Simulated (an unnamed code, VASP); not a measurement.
**One calculation of BN, two programs**

The input POSCAR:

```
BN
1.0
    2.5500000000      0.0000000000      0.0000000000
   -1.2750000000      2.2083647797      0.0000000000
    0.0000000000      0.0000000000      4.2100000000
B N
2 2
Direct
    0.3333333333      0.6666666667      0.0000000000
    0.6666666667      0.3333333333      0.5000000000
    0.3333333333      0.6666666667      0.3740000000
    0.6666666667      0.3333333333      0.8740000000
```

Contents of INCAR.step1:

```
SYSTEM = BN
ALGO = Normal ; EDIFF = 1E-5
ENCUT = 1460 ; GGA = PE
GGA_COMPAT = .False. ; ISMEAR = 0
LASPH = .True. ; LCHARG = .False.
LREAL = .False. ; LWAVE = .True.
NBANDS = 16 ; NELM = 120
PREC = Accurate ; SIGMA = 0.1
```

INCAR.step2

```
SYSTEM = BN
ALGO = Normal ; EDIFF = 1E-6
ENCUT = 1460 ; GGA_COMPAT = .False.
ISIF = 2 ; ISMEAR = 0
ISTART = 1 ; LASPH = .True.
LCHARG = .True. ; LELF = .True.
LMIXTAU = .True. ; LREAL = .False.
LVHAR = .True. ; LWAVE = .False.
METAGGA = R2SCAN ; NBANDS = 16
NELM = 120 ; PREC = Accurate
SIGMA = 0.1
```

Contents of KPOINTS:

```
k-points
0
Gamma
  9 9 4
  0 0 0
```

Input for the unnamed code:

```yaml
crystal:
  lattice:
    - [2.55, 0.0, 0.0]
    - [-1.275, 2.2083647797, 0.0]
    - [0.0, 0.0, 4.21]
  atoms:
    - { symbol: B, position: [0.3333333333, 0.6666666667, 0.0] }
    - { symbol: B, position: [0.6666666667, 0.3333333333, 0.5] }
    - { symbol: "N", position: [0.3333333333, 0.6666666667, 0.374] }
    - { symbol: "N", position: [0.6666666667, 0.3333333333, 0.874] }
basis:
  ecutwfc: 500
kpoints:
  mp_grid: { grid: [9, 9, 4] }
hamiltonian:
  xc: r2scan
  pseudopotentials: { kind: paw, paw: { folder: soft_1 } }
scf:
  occupations: { method: gaussian, width: 0.1 }
output:
  forces: true
  stress: true
  eigenvalues: true
```

Alike in both runs: task single point; functional r2SCAN; k mesh 9 × 9 × 4; occupations gaussian, width 0.1 eV; no spin polarisation.

```csv
,VASP,unnamed code
version,VASP 6.6.1,unnamed code
potentials or method,"VASP PAW PBE potentials, release 64 (B_h, N_h)","scalar-relativistic, plane waves, PAW"
plane-wave cutoff (eV),1460,500
valence electrons in the cell,16,16
```

|  | VASP | unnamed code | unnamed code less VASP |
| --- | --- | --- | --- |
| gap on the k mesh at the Fermi level (eV) | 5.71 | 5.72 | +0.009 |
| least direct gap on the mesh (eV) | 8.93 | 8.93 | 0.000 |
| pressure (GPa) | -2.6 | -2.3 | +0.25 |
| traceless stress, the component that is largest in VASP (GPa) | 1.20 | 1.19 | -0.008 |
| rms of the force components (eV/Å) | 0.036 | 0.037 | +0.0012 |

VASP's potentials were made for PBE, not for r2SCAN. Atom by atom the forces differ by 0.001 eV/Å (rms over components). The functional is the same, so the differences come from potentials, cutoffs and numerics.

Run times:

- unnamed code: 1.6 s of wall time on 4 threads of an Intel Xeon Platinum 8259CL (Skylake/Cascade Lake), started by `dft run input.yaml --threads 4 --pin off --max-ram 10240MiB --backend cpu --events-out ev --progress --plain --runs-dir out`.

Each time is that of a single run on a host shared with other jobs, which can slow it. A run may also have computed things that aren't shown. The unnamed code was a development build. These times show the scale of the cost.
